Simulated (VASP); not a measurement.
# SiC (Cm) in VASP: notebook

Runs on SiC. Level: PBE. Tasks: single point.

Program: VASP 6.6.1. These are calculated values, not measurements. Logs are shortened: lines on timing, memory, paths and dates and some standing lists are left out, and cuts for length are marked.

## (1) The cell of the first run

Symmetry: Cm, No. 8, monoclinic system. Conventional cell: a = 5.355 Å, b = 3.092 Å, c = 10.187 Å, α = 90.00°, β = 95.03°, γ = 90.00°. Within 2.5 Å of Si (site symmetry m) lie 4 C at 1.89 to 2.11 Å. Within 2.5 Å of Si (site symmetry m) lie 4 C at 1.89 to 1.91 Å. Within 2.5 Å of Si (site symmetry m) lie 4 C at 1.89 to 1.91 Å. Si (site symmetry m) has 4 C at 1.89 to 1.91 Å within 2.5 Å. C (site symmetry m) has 4 Si at 1.89 to 2.11 Å within 2.5 Å. C (site symmetry m) has 4 Si at 1.89 to 1.91 Å within 2.5 Å. Within 2.5 Å of C (site symmetry m) lie 4 Si at 1.89 to 1.91 Å. Within 2.5 Å of C (site symmetry m) lie 4 Si at 1.89 to 1.91 Å.

## (2) Single point, PBE (the part above a cut slid along it)

File INCAR:

```
SYSTEM = SiC
  PREC = Accurate
  ENCUT = 520
  EDIFF = 1E-6
  ISMEAR = 0
  SIGMA = 0.05
  LREAL = .FALSE.
  LASPH = .TRUE.
  NELM = 60
  ALGO = Normal
  ISIF = 2
  LWAVE = .FALSE.
  LCHARG = .FALSE.
  GGA = PE
  NBANDS = 26
```

File KPOINTS:

```
regular mesh
0
G
  10 10 3
  0 0 0
```

File POSCAR:

```
SiC
1.0
   -3.0917664073      0.0000000000      0.0000000000
    1.5458832036     -2.6775482513      0.0000000000
   -0.7730961901      0.4463472935     10.1480423548
Si C
4 4
Direct
    0.5156311713      0.4843688287      0.9060317656
    0.5989811713      0.4010188287      0.4060317656
    0.3073228380      0.6926771620      0.1560317656
    0.2239728380      0.7760271620      0.6560317656
    0.6510021620      0.3489978380      0.0939682344
    0.5676521620      0.4323478380      0.5939682344
    0.2759938287      0.7240061713      0.3439682344
    0.1926438287      0.8073561713      0.8439682344
```

Potentials or basis: VASP PAW PBE potentials, release 64 (Si, C).

Run with:

```console
> cat potpaw_PBE.64/Si/POTCAR potpaw_PBE.64/C/POTCAR > POTCAR
> mpirun -np 1 vasp_std > vasp.out
```

OUTCAR:

```text
SYSTEM = SiC
   PREC = Accurate
   ENCUT = 520
   EDIFF = 1E-6
   ISMEAR = 0
   LREAL = .FALSE.
   LASPH = .TRUE.
   NELM = 60
   ISIF = 2
   GGA = PE

 ion  position               nearest neighbor table
   1  0.516  0.484  0.906-   8 1.89   8 1.89   8 1.89   5 2.11   3 2.69   4 3.10   4 3.10   4 3.10

   2  0.599  0.401  0.406-   7 1.89   7 1.89   7 1.89   6 1.91   3 3.10   4 3.10   3 3.10   4 3.10
                             4 3.10   3 3.10
   3  0.307  0.693  0.156-   5 1.89   5 1.89   5 1.89   7 1.91   1 2.69   2 3.10   2 3.10   2 3.10

   4  0.224  0.776  0.656-   6 1.89   6 1.89   6 1.89   8 1.91   1 3.10   2 3.10   1 3.10   2 3.10
                             2 3.10   1 3.10
   5  0.651  0.349  0.094-   3 1.89   3 1.89   3 1.89   1 2.11
   6  0.568  0.432  0.594-   4 1.89   4 1.89   4 1.89   2 1.91
   7  0.276  0.724  0.344-   2 1.89   2 1.89   2 1.89   3 1.91
   8  0.193  0.807  0.844-   1 1.89   1 1.89   1 1.89   4 1.91

  LATTYP: Found a base centered monoclinic cell.
 ALAT       =     5.3550965025
 B/A-ratio  =     0.5773502692
 C/A-ratio  =     1.9023430471
 COS(beta)  =    -0.0876287798

  Lattice vectors:

 A1 = (   1.5458832036,  -2.6775482513,   0.0000000000)
 A2 = (   3.0917664073,   0.0000000000,   0.0000000000)
 A3 = (  -0.7730961901,   0.4463472935,  10.1480423548)

Analysis of symmetry for initial positions (statically):
=====================================================================
 Subroutine PRICEL returns:
 Original cell was already a primitive cell.

 Routine SETGRP: Setting up the symmetry group for a
 base centered monoclinic supercell.

 Subroutine GETGRP returns: Found  2 space group operations
 (whereof  2 operations were pure point group operations)
 out of a pool of  4 trial point group operations.

The static configuration has the point symmetry C_1h.

Analysis of symmetry for dynamics (positions and initial velocities):
=====================================================================
 Subroutine PRICEL returns:
 Original cell was already a primitive cell.

 Routine SETGRP: Setting up the symmetry group for a
 base centered monoclinic supercell.

 Subroutine GETGRP returns: Found  2 space group operations
 (whereof  2 operations were pure point group operations)
 out of a pool of  4 trial point group operations.

The dynamic configuration has the point symmetry C_1h.

 Subroutine INISYM returns: Found  2 space group operations
 (whereof  2 operations are pure point group operations),
 and found     1 'primitive' translations

----------------------------------------------------------------------------------------

                                     Primitive cell

  volume of cell :      84.0091

  direct lattice vectors                    reciprocal lattice vectors
    -3.091766407  0.000000000  0.000000000    -0.323439700 -0.186737998 -0.016426814
     1.545883204 -2.677548251  0.000000000     0.000000000 -0.373475996  0.016426814
    -0.773096190  0.446347294 10.148042355     0.000000000  0.000000000  0.098541173

  length of vectors
     3.091766407  3.091766407 10.187230598     0.373837077  0.373837077  0.098541173

  position of ions in fractional coordinates (direct lattice)
     0.515631171  0.484368829  0.906031766
     0.598981171  0.401018829  0.406031766
     0.307322838  0.692677162  0.156031766
     0.223972838  0.776027162  0.656031766
     0.651002162  0.348997838  0.093968234
     0.567652162  0.432347838  0.593968234
     0.275993829  0.724006171  0.343968234
     0.192643829  0.807356171  0.843968234

  ion indices of the primitive-cell ions
   primitive index   ion index
                 1           1
                 2           2
                 3           3
                 4           4
                 5           5
                 6           6
                 7           7
                 8           8

----------------------------------------------------------------------------------------

 KPOINTS: regular mesh

Automatic generation of k-mesh.
 Grid dimensions read from file:
 generate k-points for:   10   10    3

 Generating k-lattice:

  Cartesian coordinates                     Fractional coordinates (reciprocal lattice)
    -0.032343970 -0.018673800 -0.001642681     0.100000000 -0.000000000  0.000000000
     0.000000000 -0.037347600  0.001642681     0.000000000  0.100000000  0.000000000
     0.000000000  0.000000000  0.032847058     0.000000000  0.000000000  0.333333333

  Length of vectors
     0.037383708  0.037383708  0.032847058

  Shift w.r.t. Gamma in fractional coordinates (k-lattice)
     0.000000000  0.000000000  0.000000000

 Subroutine IBZKPT returns following result:
 ===========================================

 Found     86 irreducible k-points:

 Following reciprocal coordinates:
            Coordinates               Weight
  0.000000  0.000000  0.000000      1.000000
  0.100000 -0.000000  0.000000      4.000000
  0.200000 -0.000000  0.000000      4.000000
  0.300000 -0.000000  0.000000      4.000000
  0.400000 -0.000000  0.000000      4.000000
  0.500000 -0.000000  0.000000      2.000000
[... 16 lines left out ...]
  0.300000  0.300000 -0.000000      2.000000
  0.400000  0.300000  0.000000      4.000000
 [... further k-points ...]
   k-points           NKPTS =     86   k-points in BZ     NKDIM =     86   number of bands    NBANDS=     26
   number of dos      NEDOS =    301   number of ions     NIONS =      8
   total plane-waves  NPLWV =  46080
   dimension x,y,z NGX =    24 NGY =   24 NGZ =   80
   dimension x,y,z NGXF=    48 NGYF=   48 NGZF=  160
   ions per type =               4   4
   NGX,Y,Z   is equivalent  to a cutoff of  12.90, 12.90, 13.06 a.u.
   NGXF,Y,Z  is equivalent  to a cutoff of  25.81, 25.81, 26.11 a.u.
 SYSTEM =  SiC
   PREC   = accura    normal or accurate (medium, high low for compatibility)
   ISTART =      0    job   : 0-new  1-cont  2-samecut
   ICHARG =      2    charge: 1-file 2-atom 10-const
   ISPIN  =      1    spin polarized calculation?
   LNONCOLLINEAR =      F non collinear calculations
   LSORBIT =      F    spin-orbit coupling
   LASPH  =      T    aspherical Exc in radial PAW
   ENCUT  =  520.0 eV  38.22 Ry    6.18 a.u.   5.75  5.75 18.94*2*pi/ulx,y,z
   NELM   =     60;   NELMIN=  2; NELMDL= -5     # of ELM steps
   EDIFF  = 0.1E-05   stopping-criterion for ELM
   LREAL  =      F    real-space projection
   EDIFFG = 0.1E-04   stopping-criterion for IOM
   NSW    =      0    number of steps for IOM
   IBRION =     -1    ionic relax: 0-MD 1-quasi-New 2-CG
   NFREE  =      0    steps in history (QN), initial steepest desc. (CG)
   ISIF   =      2    stress and relaxation
   ISYM   =      2    0-nonsym 1-usesym 2-fastsym
   POTIM  = 0.5000    time-step for ionic-motion
   TEBEG  =    0.0;   TEEND  =   0.0 temperature during run
   PSTRESS=    0.0 pullay stress
   NELECT =      32.0000    total number of electrons
   NUPDOWN=      -1.0000    fix difference up-down
   EMIN   =  10.00;   EMAX   =-10.00  energy-range for DOS
   EFERMI =   0.00;   METHOD = LEGACY
   ISMEAR =     0;   SIGMA  =   0.05  broadening in eV -4-tet -1-fermi 0-gaus
   EFERMI_NEDOS =   21; number of points for ismear=-14 and -15
   IALGO  =     38    algorithm
   IMIX   =      4    mixing-type and parameters
     AMIX     =   0.40;   BMIX     =  1.00
     AMIX_MAG =   1.60;   BMIX_MAG =  1.00
  volume/ion in A,a.u.               =      10.50        70.87
  Fermi-wavevector in a.u.,A,eV,Ry     =   1.186723  2.242582 19.161245  1.408312
  Thomas-Fermi vector in A             =   2.322890
   LORBIT       =      0    0 simple, 1 ext, 2 COOP (PROOUT), +10 PAW based schemes
   GGA     = PE    functional components
   LHFCALC =     F    Hartree Fock is set to
   AEXX    =    0.0000 exact exchange contribution
   IVDW    =     0    specifies the selected vdW correction
   LEPSILON=     F    determine dielectric tensor
   LRPA    =     F    only Hartree local field effects (RPA)
 non-spin polarized calculation
 Gauss-broadening in eV      SIGMA  =   0.05
  energy-cutoff  :      520.00
  volume of cell :       84.01
 maximum number of plane-waves:      2280
   NGX = 11   NGY = 11   NGZ = 37

 number of electron      32.0000000 magnetization

 Free energy of the ion-electron system (eV)
  ---------------------------------------------------
  ext. energy  EPLUGINS =         0.00000000
  ---------------------------------------------------
  free energy    TOTEN  =       -59.20759892 eV

  energy without entropy =      -59.20759892  energy(sigma->0) =      -59.20759892

 E-fermi :   8.5955     XC(G=0): -11.3115

 val. band max:        8.3593375970   @ k =   0.0000   0.0000   0.0000
 cond. band min:       9.5790084418   @ k =   0.5000   0.5000   0.3333
 fundamental gap:      1.2196708449
 Fermi energy:         8.5955091959

 k-point     1 :       0.0000    0.0000    0.0000
  band No.  band energies     occupation
      1      -7.3460      2.00000
      2      -6.1894      2.00000
      3      -6.1378      2.00000
      4      -3.8479      2.00000
      5      -0.4401      2.00000
      6       3.6461      2.00000
[... 18 lines left out ...]
     25      15.4718      0.00000
     26      15.7067      0.00000

 k-point     2 :       0.1000   -0.0000    0.0000
  band No.  band energies     occupation
      1      -7.1737      2.00000
      2      -6.0416      2.00000
      3      -5.9511      2.00000
      4      -3.7029      2.00000
      5      -0.2791      2.00000
      6       3.6723      2.00000
[... 18 lines left out ...]
     25      15.4084      0.00000
[... 608 lines left out ...]
     25      17.3037      0.00000
     26      17.6737      0.00000

 k-point    24 :       0.4000    0.3000    0.0000
  band No.  band energies     occupation
      1      -3.3805      2.00000
      2      -2.8748      2.00000
      3      -2.6349      2.00000
      4      -2.2871      2.00000
      5       0.0259      2.00000
      6       0.6878      2.00000
[... 18 lines left out ...]
     25      17.5431      0.00000
     26      17.7109      0.00000

 [... further k-points ...]

------------------------ aborting loop because EDIFF is reached ----------------------------------------

  FORCE on cell =-STRESS in cart. coord.  units (eV):
  Direction    XX          YY          ZZ          XY          YZ          ZX
  --------------------------------------------------------------------------------------
  -------------------------------------------------------------------------------------
  Total       -2.1575034     -0.1528167      0.4596457      1.7361096     -2.0893021      3.6187775
  in kB      -41.1467768     -2.9144404      8.7661225     33.1101746    -39.8460766     69.0154332
  external PRESSURE =     -11.7650316 kB  Pullay stress =       0.0000000 kB

 VOLUME and BASIS-vectors are now :
 -----------------------------------------------------------------------------
  energy-cutoff  :      520.00
  volume of cell :       84.01
      direct lattice vectors                 reciprocal lattice vectors
    -3.091766407  0.000000000  0.000000000    -0.323439700 -0.186737998 -0.016426814
     1.545883204 -2.677548251  0.000000000     0.000000000 -0.373475996  0.016426814
    -0.773096190  0.446347294 10.148042355     0.000000000  0.000000000  0.098541173

 POSITION                                       TOTAL-FORCE (eV/Angst)
 -----------------------------------------------------------------------------------
     -1.54588     -0.89252      9.19445        -1.741668      1.005552      0.308355
     -1.54588     -0.89252      4.12043         0.024056     -0.013889     -0.110546
      0.00000     -1.78503      1.58342         0.310237     -0.179115      0.240480
      0.00000     -1.78503      6.65744        -0.042885      0.024759     -0.126843
     -1.54588     -0.89252      0.95359         1.183977     -0.683570     -0.428197
     -1.54588     -0.89252      6.02761         0.007856     -0.004536      0.068595
     -0.00000     -1.78503      3.49060         0.103959     -0.060020      0.161033
     -0.00000     -1.78503      8.56463         0.154468     -0.089182     -0.112878
 -----------------------------------------------------------------------------------
    total drift:                               -0.000005      0.000003     -0.000262

  FREE ENERGIE OF THE ION-ELECTRON SYSTEM (eV)
  ---------------------------------------------------
  free  energy   TOTEN  =       -59.2075989201 eV

  energy  without entropy=      -59.2075989201  energy(sigma->0) =      -59.20759892
```

Run time: 86 s. Hardware: 1 thread of Intel Xeon 6975P-C (Granite Rapids), shared host; peak memory 0.28 GiB.

Results:

```
Free energy            : -59.2076 eV
Pressure               : -1.2 GPa
Largest force          : 2.035 eV/Å
Band gap on the k mesh : 1.22 eV (least direct gap 2.63 eV)
```

Forces in eV/Å, atoms in the order of the input:
```
Si  -1.742  1.006  0.308
Si   0.024 -0.014 -0.111
Si   0.310 -0.179  0.240
Si  -0.043  0.025 -0.127
C    1.184 -0.684 -0.428
C    0.008 -0.005  0.069
C    0.104 -0.060  0.161
C    0.154 -0.089 -0.113
```

Stress tensor (GPa, compression positive):
```
-4.11  3.31  6.90
 3.31 -0.29 -3.98
 6.90 -3.98  0.88
```

Levels at points of the mesh, in eV from the valence-band top:
```tsv
k point	band 12	band 13	band 14	band 15	band 16	band 17	band 18	band 19	band 20	band 21
(0.00, 0.00, 0.00)	-0.87	-0.78	-0.48	-0.15	0.00	4.20	4.70	5.48	5.78	5.86
(0.50, 0.00, 0.00)	-3.05	-2.64	-2.41	-1.98	-1.51	2.04	2.65	3.09	4.23	4.41
(0.50, 0.50, 0.00)	-2.99	-2.70	-2.64	-1.69	-1.44	1.53	2.67	3.20	3.73	4.54
```

Caveat: the cell differs from its parent crystal (the part above a cut slid along it); forces of over 1 eV/Å act on the atoms, so gaps and moduli don't describe the material at rest. A k mesh can miss the band edges.

[end of part 1 of 3]
